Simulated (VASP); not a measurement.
Here is a VASP 6.6.1 calculation.

INCAR

```
SYSTEM = Nd
ALGO = All
EDIFF = 1E-6
ENCUT = 690
GGA = PS
GGA_COMPAT = .False.
ISEARCH = 1
ISIF = 2
ISMEAR = -1
KPAR = 4
LASPH = .True.
LCHARG = .False.
LMAXMIX = 6
LREAL = .False.
LWAVE = .False.
NBANDS = 21
NELM = 300
PREC = Accurate
SIGMA = 0.05
```

Contents of KPOINTS:

```
k-points
0
Gamma
  7 7 4
  0 0 0
```

The input POSCAR:

```
Nd
1.0
    3.6570000000      0.0000000000      0.0000000000
   -1.8285000000      3.1670549016      0.0000000000
    0.0000000000      0.0000000000      5.9020000000
Nd
2
Direct
    0.6666666667      0.3333333333      0.7500000000
    0.3333333333      0.6666666667      0.2500000000
```

Potentials or basis: VASP PAW PBE potentials, release 64 (Nd).

Launch:

```bash
$ cat potpaw_PBE.64/Nd/POTCAR > POTCAR
$ mpirun -np 4 vasp_std > vasp.out
```

(1) What does it give for the band gap on the k mesh?

(2) What does it give for the pressure?

Results:

(1) zero (bands 14 and 15 overlap by 0.04 eV).

(2) -8.4 GPa.

Caveat: the cell stands under tension; the PAW data sets were made with another functional, which shifts forces and pressure a little; spin-orbit coupling is left out, which moves the levels of the heavy elements; semilocal functionals describe open f shells poorly, which spoils levels, moments and volumes.

Timing: the PBEsol single point behind this (2 atoms in its input) took 8.8 min of wall time on 4 MPI ranks of AMD EPYC 7R43 (Zen 3). The host was shared with other jobs.
